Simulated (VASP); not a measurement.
Here is a VASP 6.6.1 calculation.

INCAR

```
PREC     = Accurate       # precision mode
ENCUT    = 400            # plane-wave cutoff, eV
EDIFF    = 1E-6           # SCF threshold, eV
ISMEAR   = 0              # smearing method
SIGMA    = 0.05           # smearing width, eV
LREAL    = False          # projectors in reciprocal space
LASPH    = True           # aspherical terms in the spheres
NELM     = 120            # most SCF steps
ALGO     = Normal         # electronic algorithm
ISIF     = 2              # what is computed and relaxed
LWAVE    = False          # write WAVECAR
LCHARG   = True           # write CHGCAR
LDIPOL   = True         
IDIPOL   = 3            
DIPOL    = 0.5 0.5 0.500
GGA      = PE             # functional
LELF     = True           # ELF
LVHAR    = True         
LVACPOTAV= True         
NBANDS   = 18             # bands
GGA_COMPAT= False        
NELMDL   = -8
```

The input KPOINTS:

```
Automatic mesh
0
Gamma
  12 12 1
```

POSCAR

```
TaSe2
1.0
    3.4712381460      0.0000000000      0.0000000000
   -1.7356190730      3.0061804170      0.0000000000
    0.0000000000      0.0000000000     12.3517602130
Se Ta
2 1
Direct
    0.6666666667      0.3333333333      0.3643205440
    0.6666666667      0.3333333333      0.6356794560
    0.3333333333      0.6666666667      0.4999920630
```

Potentials or basis: VASP PAW PBE potentials, release 64 (Se, Ta_pv).

Launch:

```console
$ cat potpaw_PBE.64/Se/POTCAR potpaw_PBE.64/Ta_pv/POTCAR > POTCAR
$ mpirun -np 1 vasp_std > vasp.out
```

(1) Predict the band gap on the k mesh.

(2) Estimate the largest force.

## Answers

(1) zero (an odd number of electrons rules out a gap without spin polarisation).

(2) 0.033 eV/Å.

Caveat: spin-orbit coupling is left out, which moves the levels of the heavy elements; an odd number of electrons without spin polarisation forces a metal; a magnetic or distorted state may lie lower.

The PBE single point behind this (3 atoms in its input) took 41 s on one MPI rank of Intel Xeon (Emerald Rapids). The host was shared with other jobs.
